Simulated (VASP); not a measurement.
# Ge (Fd-3m) in VASP: a series of runs, part 2 of 2

VASP 6.6.1. The steps go on from the part before.

**3. Single point, PBE**

INCAR

```
PREC = Accurate ; ENCUT = 500
EDIFF = 1E-6 ; ISMEAR = 0
SIGMA = 0.1 ; LREAL = False
LASPH = True ; NELM = 120
ALGO = Normal ; ISIF = 2
LWAVE = False ; LCHARG = False
GGA = PE ; NBANDS = 21
GGA_COMPAT = False
```

KPOINTS

```
Automatic mesh
0
Gamma
  10 10 10
```

POSCAR

```
Ge
1.0
    0.0000000000      2.8289100000      2.8289100000
    2.8289100000      0.0000000000      2.8289100000
    2.8289100000      2.8289100000      0.0000000000
Ge
2
Direct
    0.0000000000      0.0000000000      0.0000000000
    0.2500000000      0.2500000000      0.2500000000
```

Potentials or basis: VASP PAW PBE potentials, release 64 (Ge_d).

The run is started by

```bash
$ cat potpaw_PBE.64/Ge_d/POTCAR > POTCAR
$ mpirun -np 1 vasp_std > vasp.out
```

OUTCAR:

```text
PREC = Accurate
   ENCUT = 500
   EDIFF = 1E-6
   ISMEAR = 0
   LREAL = False
   LASPH = True
   NELM = 120
   ISIF = 2
   GGA = PE

 ion  position               nearest neighbor table
   1  0.000  0.000  0.000-   2 2.45   2 2.45   2 2.45   2 2.45
   2  0.250  0.250  0.250-   1 2.45   1 2.45   1 2.45   1 2.45

  LATTYP: Found a face centered cubic cell.
 ALAT       =     5.6578200000

  Lattice vectors:

 A1 = (   0.0000000000,   2.8289100000,   2.8289100000)
 A2 = (   2.8289100000,   0.0000000000,   2.8289100000)
 A3 = (   2.8289100000,   2.8289100000,   0.0000000000)

Analysis of symmetry for initial positions (statically):
=====================================================================
 Subroutine PRICEL returns:
 Original cell was already a primitive cell.

 Routine SETGRP: Setting up the symmetry group for a
 face centered cubic supercell.

 Subroutine GETGRP returns: Found 48 space group operations
 (whereof 24 operations were pure point group operations)
 out of a pool of 48 trial point group operations.

The static configuration has the point symmetry T_d .
 The point group associated with its full space group is O_h .

Analysis of symmetry for dynamics (positions and initial velocities):
=====================================================================
 Subroutine PRICEL returns:
 Original cell was already a primitive cell.

 Routine SETGRP: Setting up the symmetry group for a
 face centered cubic supercell.

 Subroutine GETGRP returns: Found 48 space group operations
 (whereof 24 operations were pure point group operations)
 out of a pool of 48 trial point group operations.

The dynamic configuration has the point symmetry T_d .
 The point group associated with its full space group is O_h .

 Subroutine INISYM returns: Found 48 space group operations
[... 110 lines left out ...]
   EMIN   =  10.00;   EMAX   =-10.00  energy-range for DOS
   EFERMI =   0.00;   METHOD = LEGACY
   ISMEAR =     0;   SIGMA  =   0.10  broadening in eV -4-tet -1-fermi 0-gaus
   EFERMI_NEDOS =   21; number of points for ismear=-14 and -15
   IALGO  =     38    algorithm
   IMIX   =      4    mixing-type and parameters
     AMIX     =   0.40;   BMIX     =  1.00
     AMIX_MAG =   1.60;   BMIX_MAG =  1.00
  volume/ion in A,a.u.               =      22.64       152.78
  Fermi-wavevector in a.u.,A,eV,Ry     =   1.394756  2.635708 26.468033  1.945346
  Thomas-Fermi vector in A             =   2.518275
   LORBIT       =      0    0 simple, 1 ext, 2 COOP (PROOUT), +10 PAW based schemes
   GGA     = PE    functional components
   LHFCALC =     F    Hartree Fock is set to
   AEXX    =    0.0000 exact exchange contribution
   IVDW    =     0    specifies the selected vdW correction
   LEPSILON=     F    determine dielectric tensor
   LRPA    =     F    only Hartree local field effects (RPA)
 non-spin polarized calculation
 Gauss-broadening in eV      SIGMA  =   0.10
  energy-cutoff  :      500.00
  volume of cell :       45.28
 maximum number of plane-waves:      1167
 NGX is ok and might be reduce to    30

 number of electron      28.0000022 magnetization

 Free energy of the ion-electron system (eV)
  ---------------------------------------------------
  ext. energy  EPLUGINS =         0.00000000
  ---------------------------------------------------
  free energy    TOTEN  =        -9.00637235 eV

  energy without entropy =       -9.00614431  energy(sigma->0) =       -9.00625833

 E-fermi :   5.0429     XC(G=0):  -9.9244

 val. band max:        5.0269343606   @ k =   0.0000   0.0000   0.0000
 cond. band min:       5.1770987877   @ k =   0.5000   0.0000   0.0000
 fundamental gap:      0.1501644271
 Fermi energy:         5.0429413886

 k-point     1 :       0.0000    0.0000    0.0000
  band No.  band energies     occupation
      1     -19.8227      2.00000
      2     -19.8227      2.00000
      3     -19.8227      2.00000
      4     -19.7865      2.00000
      5     -19.7865      2.00000
      6     -19.5760      2.00000
[... 565 lines left out ...]
     20      16.6608      0.00000
     21      16.7533      0.00000

 [... further k-points ...]

------------------------ aborting loop because EDIFF is reached ----------------------------------------

  FORCE on cell =-STRESS in cart. coord.  units (eV):
  Direction    XX          YY          ZZ          XY          YZ          ZX
  --------------------------------------------------------------------------------------
  -------------------------------------------------------------------------------------
  Total        0.9802967      0.9802967      0.9802967      0.0000000      0.0000000      0.0000000
  in kB       34.6881161     34.6881161     34.6881161      0.0000000      0.0000000      0.0000000
  external PRESSURE =      34.6881161 kB  Pullay stress =       0.0000000 kB

 VOLUME and BASIS-vectors are now :
 -----------------------------------------------------------------------------
  energy-cutoff  :      500.00
  volume of cell :       45.28
      direct lattice vectors                 reciprocal lattice vectors
     0.000000000  2.828910000  2.828910000    -0.176746521  0.176746521  0.176746521
     2.828910000  0.000000000  2.828910000     0.176746521 -0.176746521  0.176746521
     2.828910000  2.828910000  0.000000000     0.176746521  0.176746521 -0.176746521

 POSITION                                       TOTAL-FORCE (eV/Angst)
 -----------------------------------------------------------------------------------
      0.00000      0.00000      0.00000        -0.000000     -0.000000     -0.000000
      1.41446      1.41446      1.41446         0.000000      0.000000      0.000000
 -----------------------------------------------------------------------------------
    total drift:                                0.000000      0.000000      0.000000

  FREE ENERGIE OF THE ION-ELECTRON SYSTEM (eV)
  ---------------------------------------------------
  free  energy   TOTEN  =        -9.0063723465 eV

  energy  without entropy=       -9.0061443072  energy(sigma->0) =       -9.00625833
```

OSZICAR:

```text
N       E                     dE             d eps       ncg     rms          rms(c)
DAV:   1     0.183687719902E+03    0.18369E+03   -0.14208E+04  2224   0.355E+03
DAV:   2     0.173687119638E+02   -0.16632E+03   -0.16106E+03  1979   0.599E+02
DAV:   3    -0.824003214803E+01   -0.25609E+02   -0.25444E+02  2279   0.139E+02
DAV:   4    -0.908012096218E+01   -0.84009E+00   -0.83965E+00  2214   0.298E+01
DAV:   5    -0.909386405778E+01   -0.13743E-01   -0.13743E-01  2229   0.417E+00    0.320E+00
DAV:   6    -0.903520541143E+01    0.58659E-01   -0.21282E-02  2278   0.142E+00    0.190E+00
DAV:   7    -0.900448600043E+01    0.30719E-01   -0.48116E-02  2180   0.195E+00    0.147E-01
DAV:   8    -0.900620606583E+01   -0.17201E-02   -0.60123E-03  2189   0.940E-01    0.430E-02
DAV:   9    -0.900635244698E+01   -0.14638E-03   -0.22175E-04  2230   0.204E-01    0.156E-02
DAV:  10    -0.900637056062E+01   -0.18114E-04   -0.37690E-05  2459   0.680E-02    0.624E-03
DAV:  11    -0.900637231722E+01   -0.17566E-05   -0.57169E-06  2359   0.388E-02    0.158E-03
DAV:  12    -0.900637234649E+01   -0.29273E-07   -0.15589E-07  1362   0.680E-03
   1 F= -.90063723E+01 E0= -.90062583E+01  d E =-.228039E-03
```

stdout:

```text
POSCAR found type information on POSCAR Ge
 POSCAR found :  1 types and       2 ions
 scaLAPACK will be used
 LDA part: xc-table for (Slater+PW92), standard interpolation
 POSCAR, INCAR and KPOINTS ok, starting setup
 FFT: planning ... GRIDC
 FFT: planning ... GRID_SOFT
 FFT: planning ... GRID
 WAVECAR not read
 entering main loop
```

Run time: 48 s. Hardware: 1 thread of Intel Xeon 8481C, shared host; peak memory 0.17 GiB.

What came out:

* Free energy: -9.0064 eV
* Pressure: 3.5 GPa
* Band gap on the k mesh: 0.03 eV

Caveat: the cell stands under pressure; the smearing spreads over this small gap. A k mesh can miss the band edges.

**4. Single point, PBE**

INCAR

```
  ALGO = Normal
  EDIFF = 1E-6
  ENCUT = 500
  GGA = PE
  GGA_COMPAT = False
  ISIF = 2
  ISMEAR = 0
  LASPH = True
  LCHARG = True
  LELF = True
  LREAL = False
  LVHAR = True
  LWAVE = False
  NBANDS = 21
  NELM = 120
  PREC = Accurate
  SIGMA = 0.1
```

KPOINTS

```
k-points
0
Gamma
  22 22 22
```

POSCAR is that of step 3.

The run is started by

```bash
$ cat potpaw_PBE.64/Ge_d/POTCAR > POTCAR
$ mpirun -np 1 vasp_std > vasp.out
```

Wall time 2.7 min (1 thread of Intel Xeon 8481C, shared host); peak memory 0.35 GiB.

It converged, with:

- Free energy: -9.0098 eV
- Pressure: 3.5 GPa
- Band gap on the k mesh: 0.03 eV

Levels at points of the mesh, in eV from the valence-band top:
| k point | band 11 | band 12 | band 13 | band 14 | band 15 | band 16 | band 17 | band 18 |
| --- | --- | --- | --- | --- | --- | --- | --- | --- |
| (0.00, 0.00, 0.00) | -12.77 | 0.00 | 0.00 | 0.00 | 0.03 | 2.56 | 2.56 | 2.56 |
| (0.50, 0.00, 0.00) | -10.68 | -7.60 | -1.40 | -1.40 | 0.18 | 3.75 | 3.75 | 7.13 |
| (0.50, 0.50, 0.00) | -8.89 | -8.89 | -3.07 | -3.07 | 0.75 | 0.75 | 9.52 | 9.52 |

Caveat: the cell stands under pressure.

**5. Summary**

```tsv
k mesh	gap on the mesh (eV)	pressure (GPa)
4 × 4 × 4	0.04	4.1
10 × 10 × 10	0.03	3.5
22 × 22 × 22	0.03	3.5
```

Alike in all rows: task single point; level PBE; potentials or basis VASP PAW PBE potentials, release 64 (Ge_d); no spin polarisation; cell as given; cutoff (eV) 500; smearing gaussian 0.1 eV.

Caveats: some runs use coarse meshes; the smearing spreads over this small gap (at least some runs); the cell stands under pressure (at least some runs).

Total energies depend on the potentials used, so only differences within one code and one set of settings carry meaning.

The gap in the log of VASP goes by the Fermi energy; the results here count the filled bands.